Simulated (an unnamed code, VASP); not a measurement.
**SnSe2 in VASP and in the unnamed code**

The input INCAR:

```
SYSTEM = SnSe2
ALGO = Normal ; DIPOL = 0.5 0.5 0.299
EDIFF = 1E-6 ; ENCUT = 520
GGA = PE ; IDIPOL = 3
ISIF = 2 ; ISMEAR = 0
LASPH = .TRUE. ; LCHARG = .FALSE.
LDIPOL = .TRUE. ; LREAL = .FALSE.
LWAVE = .FALSE. ; NBANDS = 20
NELM = 80 ; PREC = Accurate
SIGMA = 0.01
```

File KPOINTS:

```
k-points
0
G
  12 12 1
  0 0 0
```

Contents of POSCAR:

```
SnSe2
1.0
    3.8351924879      0.0000000000      0.0000000000
   -1.9175962440      3.3213741229      0.0000000000
    0.0000000000      0.0000000000     30.0650267632
Sn Se
1 2
Direct
    0.0000000000      0.0000000000      0.2993511388
    0.3333333333      0.6666666667      0.3516920288
    0.6666666667      0.3333333333      0.2470102488
```

Input for the unnamed code:

```yaml
crystal:
  lattice:
    - [3.8351924879, 0.0, 0.0]
    - [-1.917596244, 3.3213741229, 0.0]
    - [0.0, 0.0, 30.0650267632]
  atoms:
    - { symbol: Sn, position: [0.0, 0.0, 0.2993511388] }
    - { symbol: Se, position: [0.3333333333, 0.6666666667, 0.3516920288] }
    - { symbol: Se, position: [0.6666666667, 0.3333333333, 0.2470102488] }
  periodic: [true, true, false]
kpoints:
  mp_grid: { grid: [12, 12, 1] }
  band_path:
    path:
      - [0.0, 0.0, 0.0]
      - [0.5, 0.0, 0.0]
      - [0.3333333333, 0.3333333333, 0.0]
      - [0.0, 0.130208, 0.0]
      - [0.0, 0.5, 0.0]
    npoints: 1
hamiltonian:
  xc: pbe
scf:
  occupations: { method: fixed }
  n_extra_bands: 4
output:
  forces: true
  stress: true
  eigenvalues: true
```

Alike in both runs: task single point; functional PBE; k mesh 12 × 12 × 1; no spin polarisation.

```csv
,VASP,unnamed code
version,VASP 6.6.1,unnamed code
potentials or method,"VASP PAW PBE potentials, release 64 (Sn_d, Se)","plane waves, PAW"
plane-wave cutoff (eV),520,420
occupations,"gaussian, width 0.01 eV",fixed
valence electrons in the cell,26,46
```

```csv
,VASP,unnamed code,unnamed code less VASP
gap on the k mesh at the Fermi level (eV),0.85,0.85,+0.003
rms of the force components (eV/Å),0.151,0.145,-0.0068
```

Atom by atom the forces differ by 0.007 eV/Å (rms over components). VASP's potentials hold 26 valence electrons a cell and the unnamed code's 46, so a difference there can come from the potentials and not from the codes.

Cost of the runs:

|  | VASP | unnamed code |
| --- | --- | --- |
| wall time | not given | 7.6 s |
| run on | 1 core | 2 threads |
| processor | Intel Xeon 8259CL | Arm Neoverse V2 |
| launch command | `mpirun -np 1 vasp_std > vasp.out` | `dft run input.yaml --threads 2 --pin off --max-ram 2764MiB --backend cpu --events-out ev --progress --plain --runs-dir out` |

Each time is that of a single run on a shared host, so it is rough. A run may also have computed things that aren't shown. The unnamed code was a development build.
